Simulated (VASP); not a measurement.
A run of VASP 6.6.1:

Contents of INCAR:

```
SYSTEM = LaGe3
PREC = Accurate
ENCUT = 410
EDIFF = 1E-6
ISMEAR = -1
SIGMA = 0.1
LREAL = .False.
LASPH = .True.
NELM = 200
ALGO = Normal
ISIF = 2
LWAVE = .False.
LCHARG = .False.
GGA = RP
NBANDS = 34
GGA_COMPAT = .False.
LMAXMIX = 6
```

KPOINTS

```
Automatic mesh
0
Gamma
  5 5 4
  0 0.5 0.5
```

File POSCAR:

```
LaGe3
1.0
    0.0009530000      4.3911820000     -0.0018960000
    4.3856750000      0.0009530000      0.0012020000
    2.1919400000      2.1982330000     -5.0131430000
La Ge
1 3
Direct
    0.9988360000      0.9846620000      0.0063990000
    0.4154960000      0.4354410000      0.1388290000
    0.7570570000      0.2691280000      0.4872060000
    0.2571570000      0.7610260000      0.4903260000
```

Potentials or basis: VASP PAW PBE potentials, release 64 (La, Ge_d).

Command:

```console
$ cat potpaw_PBE.64/La/POTCAR potpaw_PBE.64/Ge_d/POTCAR > POTCAR
$ mpirun -np 1 vasp_std > vasp.out
```

Hardware: 1 thread of Intel Xeon 8259CL (shared host).

**Question.** How long does it take, and how much memory?

**Answer.** Wall time 5.5 min on 1 thread of Intel Xeon 8259CL, with other jobs on the host, peak memory 0.26 GiB. Counts: scf iterations 14, k points 50.
